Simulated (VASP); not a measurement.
Here is a VASP 6.6.1 calculation.

The input INCAR:

```
SYSTEM = Hf
PREC     = Accurate       ! precision mode
ENCUT    = 520            ! plane-wave cutoff, eV
EDIFF    = 1E-6           ! SCF threshold, eV
ISMEAR   = 0              ! smearing method
SIGMA    = 0.1            ! smearing width, eV
LREAL    = .False.        ! projectors in reciprocal space
LASPH    = .True.         ! aspherical terms in the spheres
NELM     = 60             ! most SCF steps
ALGO     = Fast           ! electronic algorithm
ISIF     = 2              ! what is computed and relaxed
LWAVE    = .False.        ! write WAVECAR
LCHARG   = .True.         ! write CHGCAR
GGA      = PE             ! functional
LELF     = .True.         ! ELF
LVHAR    = .True.       
NBANDS   = 11             ! bands
```

Contents of KPOINTS:

```
Automatic mesh
0
Gamma
  14 14 14
  0 0 0
```

The input POSCAR:

```
Hf
1.0
    0.0000000000      2.2430318278      2.2430318278
    2.2430318278      0.0000000000      2.2430318278
    2.2430318278      2.2430318278      0.0000000000
Hf
1
Direct
    0.0000000000      0.0000000000      0.0000000000
```

Potentials or basis: VASP PAW PBE potentials, release 64 (Hf_pv).

The run is started by

```sh
$ cat potpaw_PBE.64/Hf_pv/POTCAR > POTCAR
$ mpirun -np 1 vasp_std > vasp.out
```

Task: Predict the pressure.

Result: -0.5 GPa.

Task: Predict the band gap on the k mesh.

Result: Zero (bands 5 and 6 overlap by 2.04 eV).

Caveat: spin-orbit coupling is left out, which moves the levels of the heavy elements.

The PBE single point behind this took 14 s on one MPI rank of AMD EPYC 9R45 (Zen 5). The host was shared, so the time is rough.
